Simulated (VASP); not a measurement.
Set up this calculation in VASP 6.6.1, as the native input.

```
Task                   : single point
Functional             : PBE
Potentials or basis    : VASP PAW PBE potentials, release 64 (Tl_d, Cl)
Cutoff                 : 500 eV
k mesh                 : 7 × 7 × 7
Occupations            : fermi-dirac, width 0.05 eV
Spin                   : no spin polarisation
Dipole correction      : no
Further INCAR settings : ALGO = Normal; EDIFF = 1e-06; NBANDS = 17
```

The structure of TlCl lies in POSCAR:

```
TlCl
1.0
    3.8844531542      0.0000000000      0.0000000000
    0.0000000000      3.8844531542      0.0000000000
    0.0000000000      0.0000000000      3.8844531542
Tl Cl
1 1
Direct
    0.0000000000      0.0000000000      0.0000000000
    0.5000000000      0.5000000000      0.5000000000
```

The input as run:

INCAR

```
PREC = Accurate
ENCUT = 500
EDIFF = 1E-6
ISMEAR = -1
SIGMA = 0.05
LREAL = False
LASPH = True
NELM = 120
ALGO = Normal
ISIF = 2
LWAVE = False
LCHARG = False
GGA = PE
NBANDS = 17
GGA_COMPAT = False
```

KPOINTS

```
Automatic mesh
0
Gamma
  7 7 7
```

Potentials or basis: VASP PAW PBE potentials, release 64 (Tl_d, Cl).

Command:

```console
$ cat potpaw_PBE.64/Tl_d/POTCAR potpaw_PBE.64/Cl/POTCAR > POTCAR
$ mpirun -np 1 vasp_std > vasp.out
```

It gave:

The pressure is 0.2 GPa. The band gap on the k mesh is 2.59 eV.

Caveat: spin-orbit coupling is left out, which moves the levels of the heavy elements; an odd mesh through Γ misses points on the zone boundary, where band edges can lie.

It took 22 s on 1 thread of Intel Xeon 8259CL, with other jobs on the host, peak memory 0.16 GiB.
